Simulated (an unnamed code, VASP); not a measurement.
# WSe2: VASP beside the unnamed code

Contents of POSCAR:

```
WSe2
1.0
    3.3144224330      0.0000000000      0.0000000000
   -1.6572112165      2.8703740259      0.0000000000
    0.0000000000      0.0000000000     31.2377754424
W Se
1 2
Direct
    0.3333333333      0.6666666667      0.2881127056
    0.6666666667      0.3333333333      0.3412818168
    0.6666666667      0.3333333333      0.2349435944
```

The input INCAR.step1:

```
SYSTEM = WSe2
  PREC = Accurate
  ENCUT = 520
  ISMEAR = 0
  SIGMA = 0.01
  LREAL = .FALSE.
  LASPH = .TRUE.
  NELM = 100
  LDIPOL = .TRUE.
  IDIPOL = 3
  DIPOL = 0.5 0.5 0.288
  NBANDS = 20
  GGA = PE
  ALGO = Normal
  EDIFF = 1E-4
  LWAVE = .TRUE.
  LCHARG = .FALSE.
```

Contents of INCAR.step2:

```
SYSTEM = WSe2
  PREC = Accurate
  ENCUT = 520
  EDIFF = 1E-7
  ISMEAR = 0
  SIGMA = 0.01
  LREAL = .FALSE.
  LASPH = .TRUE.
  NELM = 100
  ALGO = Normal
  ISIF = 2
  LWAVE = .FALSE.
  LCHARG = .FALSE.
  LDIPOL = .TRUE.
  IDIPOL = 3
  DIPOL = 0.5 0.5 0.288
  METAGGA = R2SCAN
  LMIXTAU = .TRUE.
  NBANDS = 20
  ISTART = 1
```

KPOINTS

```
regular mesh
0
G
  6 6 1
  0 0 0
```

Input for the unnamed code:

```yaml
crystal:
  lattice:
    - [3.314422433, 0.0, 0.0]
    - [-1.6572112165, 2.8703740259, 0.0]
    - [0.0, 0.0, 31.2377754424]
  atoms:
    - { symbol: W, position: [0.3333333333, 0.6666666667, 0.2881127056] }
    - { symbol: Se, position: [0.6666666667, 0.3333333333, 0.3412818168] }
    - { symbol: Se, position: [0.6666666667, 0.3333333333, 0.2349435944] }
  periodic: [true, true, false]
kpoints:
  mp_grid: { grid: [6, 6, 1] }
hamiltonian:
  xc: r2scan
scf:
  occupations: { method: fixed }
output:
  optics:
    e_range: [0.5, 20]
    de: 0.2
    sigma: 0.03
    scissors: 1.0
    scheme: fermi_dirac
    bands: auto
```

Alike in both runs: task single point; functional r2SCAN; k mesh 6 × 6 × 1; no spin polarisation.

|  | VASP | unnamed code |
| --- | --- | --- |
| version | VASP 6.6.1 | unnamed code |
| potentials or method | VASP PAW PBE potentials, release 64 (W_sv, Se) | plane waves, PAW |
| plane-wave cutoff (eV) | 520 | 500 |
| occupations | gaussian, width 0.01 eV | fixed |
| valence electrons in the cell | 26 | 46 |

```tsv
	VASP	unnamed code	unnamed code less VASP
gap on the k mesh at the Fermi level (eV)	1.64	1.64	+0.002
```

VASP's potentials were made for PBE, not for r2SCAN. VASP's potentials hold 26 valence electrons a cell and the unnamed code's 46, so a difference there can come from the potentials and not from the codes.

Neither program's run includes spin-orbit coupling.

Time and hardware:

- unnamed code: 91 s of wall time on 4 threads of an Arm Neoverse V1, started by `dft run input.yaml --threads 4 --pin off --max-ram 5529MiB --backend cpu --events-out ev --progress --plain --runs-dir out`.

Each run was timed once on a shared host, so it is rough. A run may also have computed things that aren't shown. The unnamed code was a development build. These times show the scale of the cost.
